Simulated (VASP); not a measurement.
MgO: vibrations by perturbation theory with LDA

The system is MgO.

```
Mg O
1.0
     0.00000    2.06914    2.06914
     2.06914    0.00000    2.06914
     2.06914    2.06914    0.00000
Mg O
1 1
Cartesian
  0.0000 0.0000 0.0000
  2.0691 2.0691 2.0691
```

```yaml
Program: VASP 6.6.1
Task: vibrations by perturbation theory
Functional: LDA
Potentials_or_basis: VASP PAW LDA potentials, release 64 (Mg, O)
Cutoff: 600 eV
k_mesh: 10 × 10 × 10
Occupations: gaussian, width 0.01 eV
Spin: no spin polarisation
Dipole_correction: no
Further_INCAR_settings: ALGO = Normal; EDIFF = 1e-08; NBANDS = 11; IBRION = 8; NSW = 1
```

```json
{"Highest phonon frequency at Γ, LO-TO splitting left out": "429 cm⁻¹"}
```

Phonon frequencies in cm⁻¹ (negative: imaginary):
```csv
q point,frequencies
"(0.000, 0.000, 0.000)",0 0 0 429 429 429
```

Wall time 68 s on 1 thread of Intel(R) Xeon(R) Processor (Emerald Rapids) (shared host), peak memory 0.19 GiB.
